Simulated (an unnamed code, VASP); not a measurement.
# One calculation of SiGe, two programs

```
CELL_PARAMETERS angstrom
3.98247 0.00000 0.00000
-1.99123 3.44892 0.00000
0.00000 0.00000 6.58275
ATOMIC_POSITIONS crystal
Si 0.66667 0.33333 0.87462
Si 0.33333 0.66667 0.37462
Ge 0.66667 0.33333 0.50037
Ge 0.33333 0.66667 0.00037
```

Change from the starting cell: equal strain along all axes, cell held, atoms relaxed: +2.0 %.

Alike in both runs: functional r2SCAN; k mesh 12 × 12 × 4; occupations gaussian, width 0.02 eV; no spin polarisation.

The unnamed code relaxed the structure, and its values are those at the end. VASP's run is a single point on that final structure, the one shown.

|  | VASP | unnamed code |
| --- | --- | --- |
| version | VASP 6.6.1 | unnamed code |
| potentials or method | VASP PAW PBE potentials, release 64 (Si, Ge_d) | scalar-relativistic, plane waves, PAW |
| plane-wave cutoff (eV) | 520 | 500 |
| valence electrons in the cell | 36 | 36 |

|  | VASP | unnamed code | unnamed code less VASP |
| --- | --- | --- | --- |
| gap on the k mesh at the Fermi level (eV) | 0.60 | 0.61 | +0.007 |
| least direct gap on the mesh (eV) | 0.60 | 0.61 | +0.007 |
| pressure (GPa) | -4.4 | -4.4 | +0.05 |

VASP's potentials were made for PBE, not for r2SCAN. The unnamed code's warnings: stress scf threshold loose.

Run times:

- unnamed code: 17 s of wall time on 1 thread of an AMD EPYC 9R45 (Zen 5), started by `dft run input.yaml --threads 1 --pin off --max-ram 2560MiB --backend cpu --events-out ev --progress --plain --runs-dir out`.

Each run was timed once on a shared host, so it is rough. The unnamed code's time covers its whole relaxation, of 2 steps. The unnamed code was a development build. These times show the scale of the cost.
